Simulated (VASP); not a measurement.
Write the native input for VASP 6.6.1 that does the following.

```yaml
Task: single point
Functional: r2SCAN0
Potentials_or_basis: VASP PAW PBE potentials, release 64 (Ta_pv, S)
Cutoff: 440 eV
k_mesh: 5 × 5 × 3
Occupations: gaussian, width 0.01 eV
Spin: collinear spin
Starting_moments: "[0.5, 0.0, 0.0] μB"
Dipole_correction: no
Grid_for_exact_exchange_PRECFOCK: Normal
Further_INCAR_settings: ALGO = Normal; EDIFF = 1e-06; NBANDS = 22
Share_of_exact_exchange: 0.25
```

TaS2:

```
Ta S
1.0
     3.35000    0.00000    0.00000
    -1.67500    2.90119    0.00000
     0.00000    0.00000    5.86000
Ta S
1 2
Direct
  0.00000 0.00000 0.00000
  0.66667 0.33333 0.75000
  0.33333 0.66667 0.25000
```

These files were run (other wordings do the same):

POSCAR

```
TaS2
1.0
    3.3500000000      0.0000000000      0.0000000000
   -1.6750000000      2.9011851027      0.0000000000
    0.0000000000      0.0000000000      5.8600000000
Ta S
1 2
Direct
    0.0000000000      0.0000000000      0.0000000000
    0.6666666667      0.3333333333      0.7500000000
    0.3333333333      0.6666666667      0.2500000000
```

INCAR.step1

```
PREC     = Accurate       # precision mode
ENCUT    = 440            # plane-wave cutoff, eV
EDIFF    = 1E-5           # SCF threshold, eV
ISMEAR   = 0              # smearing method
SIGMA    = 0.01           # smearing width, eV
LREAL    = F              # projectors in reciprocal space
LASPH    = T              # aspherical terms in the spheres
NELM     = 200            # most SCF steps
ALGO     = Normal         # electronic algorithm
ISIF     = 2              # what is computed and relaxed
LWAVE    = T              # write WAVECAR
LCHARG   = F              # write CHGCAR
ISPIN    = 2              # spin polarisation
MAGMOM   = 0.5 0 0        # initial moments
LORBIT   = 11             # projections on sites
LMAXMIX  = 4              # l up to which the mixer works
NBANDS   = 22             # bands
GGA      = PE             # functional
GGA_COMPAT= F
```

INCAR.step2

```
PREC     = Accurate       # precision mode
ENCUT    = 440            # plane-wave cutoff, eV
EDIFF    = 1E-6           # SCF threshold, eV
ISMEAR   = 0              # smearing method
SIGMA    = 0.01           # smearing width, eV
LREAL    = F              # projectors in reciprocal space
LASPH    = T              # aspherical terms in the spheres
NELM     = 200            # most SCF steps
ALGO     = Normal         # electronic algorithm
ISIF     = 2              # what is computed and relaxed
LWAVE    = F              # write WAVECAR
LCHARG   = F              # write CHGCAR
ISPIN    = 2              # spin polarisation
MAGMOM   = 0.5 0 0        # initial moments
LORBIT   = 11             # projections on sites
LMAXMIX  = 4              # l up to which the mixer works
METAGGA  = R2SCAN         # meta-GGA
LHFCALC  = T              # exact exchange
AEXX     = 0.25           # exact-exchange fraction
LMIXTAU  = T            
PRECFOCK = Normal       
NBANDS   = 22             # bands
ISTART   = 1            
GGA_COMPAT= F
```

KPOINTS

```
regular mesh
0
Gamma
  5 5 3
```

Potentials or basis: VASP PAW PBE potentials, release 64 (Ta_pv, S).

Command:

```bash
$ cat potpaw_PBE.64/Ta_pv/POTCAR potpaw_PBE.64/S/POTCAR > POTCAR
$ cp INCAR.step1 INCAR
$ mpirun -np 1 vasp_std > vasp.out
$ cp INCAR.step2 INCAR
$ mpirun -np 1 vasp_std > vasp.out
```

It gave:

```
Pressure                                              : 5.8 GPa
Largest force                                         : 0.683 eV/Å
Net moment                                            : 0.04 μB per cell
Site moments                                          : Ta +0.04; S -0.01 μB
Valence electrons inside the program's atomic spheres : Ta 8.84; S 3.79
```

Caveat: the k points lie up to 0.43 Å⁻¹ apart; the PAW data sets were made with another functional, which shifts forces and pressure a little.

Wall time 88 min on 1 thread of Intel Xeon 8259CL, with other jobs on the host, peak memory 0.22 GiB.
